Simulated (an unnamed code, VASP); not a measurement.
## NbP in VASP and in the unnamed code

File INCAR:

```
SYSTEM = NbP
  PREC = Accurate
  ENCUT = 500
  EDIFF = 1E-6
  ISMEAR = -1
  SIGMA = 0.0454
  LREAL = .FALSE.
  LASPH = .TRUE.
  NELM = 120
  ALGO = Normal
  ISIF = 2
  LWAVE = .FALSE.
  LCHARG = .FALSE.
  GGA = PE
  NBANDS = 16
  GGA_COMPAT = .FALSE.
```

File KPOINTS:

```
regular mesh
0
G
  6 6 6
  0 0 0
```

File POSCAR:

```
NbP
1.0
    0.0000000000      2.5130290000      2.5130290000
    2.5130290000      0.0000000000      2.5130290000
    2.5130290000      2.5130290000      0.0000000000
Nb P
1 1
Direct
    0.0000000000      0.0000000000      0.0000000000
    0.5000000000      0.5000000000      0.5000000000
```

Input for the unnamed code:

```yaml
crystal:
  lattice:
    - [0.0, 2.513029, 2.513029]
    - [2.513029, 0.0, 2.513029]
    - [2.513029, 2.513029, 0.0]
  atoms:
    - { symbol: Nb, position: [0.0, 0.0, 0.0] }
    - { symbol: P, position: [0.5, 0.5, 0.5] }
  symmetry: { tolerance: 0.0003 }
kpoints:
  mp_grid: { grid: [6, 6, 6], shift: [0, 0, 0] }
magnetization:
  spin_polarized: false
scf:
  occupations: { method: fermi_dirac, width: 0.0454 }
  n_extra_bands: 16
hamiltonian:
  pseudopotentials: { kind: paw }
  xc: pbe
basis:
  ecutwfc: 420
output:
  forces: true
  stress: true
  eigenvalues: true
```

Alike in both runs: task single point; functional PBE; k mesh 6 × 6 × 6; occupations fermi-dirac, width 0.0454 eV; no spin polarisation.

|  | VASP | unnamed code |
| --- | --- | --- |
| version | VASP 6.6.1 | unnamed code |
| potentials or method | VASP PAW PBE potentials, release 64 (Nb_sv, P), cutoff 500 eV | PAW plane waves |
| valence electrons in the cell | 18 | 18 |

VASP gave:

* gap on the k mesh at the Fermi level (eV): none
* pressure (GPa): 5.3

Q: Which values does the unnamed code return?

A: gap on the k mesh at the Fermi level (eV): none; pressure (GPa): 5.7.

A gap of «none» marks a metal or a gap that the smearing closes. With one functional, cell and mesh, what is left measures potentials, basis and numerics.

The k mesh is coarse, so the values compare programs but aren't converged.
